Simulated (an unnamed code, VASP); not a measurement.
# Si2Ge3 in VASP and in the unnamed code

```
Si Ge
1.0
     3.77972    0.00000    0.00000
     0.00000    3.84924    0.00000
     0.00000    0.00000    7.35129
Si Ge
2 3
Direct
  0.00000 0.50000 0.36466
  0.00000 0.50000 0.63534
  0.50000 0.50000 0.00000
  0.00000 0.00000 0.81276
  0.00000 0.00000 0.18724
```

Alike in both runs: task relaxation of cell and atoms; functional PBE; k mesh 4 × 4 × 4; occupations gaussian, width 0.1 eV; no spin polarisation.

|  | VASP | unnamed code |
| --- | --- | --- |
| version | VASP 6.6.1 | unnamed code |
| potentials or method | VASP PAW PBE potentials, release 64 (Si, Ge_d) | scalar-relativistic, plane waves, PAW |
| plane-wave cutoff (eV) | 600 | 420 |
| valence electrons in the cell | 50 | 50 |

```tsv
	VASP	unnamed code	unnamed code less VASP
gap on the k mesh at the Fermi level, each at its own relaxed structure (eV)	none	none	-
relaxed volume (Å³/atom)	20.05	20.06	+0.003
relaxed length of the cell vector where the two differ most in proportion (Å)	3.964	3.954	-0.0106
```

A gap of «none» marks a metal or a gap that the smearing closes.

The k mesh is coarse, so the values compare programs but aren't converged.

Time and hardware:

- unnamed code: 44 s of wall time on 1 thread of an Arm Neoverse V2, started by `dft run input.yaml --threads 1 --pin off --max-ram 2560MiB --backend cpu --events-out ev --progress --plain --runs-dir out`.

Each time is that of a single run on a host shared with other jobs, which can slow it. The unnamed code's time covers its whole relaxation, of 10 steps. The unnamed code was a development build.
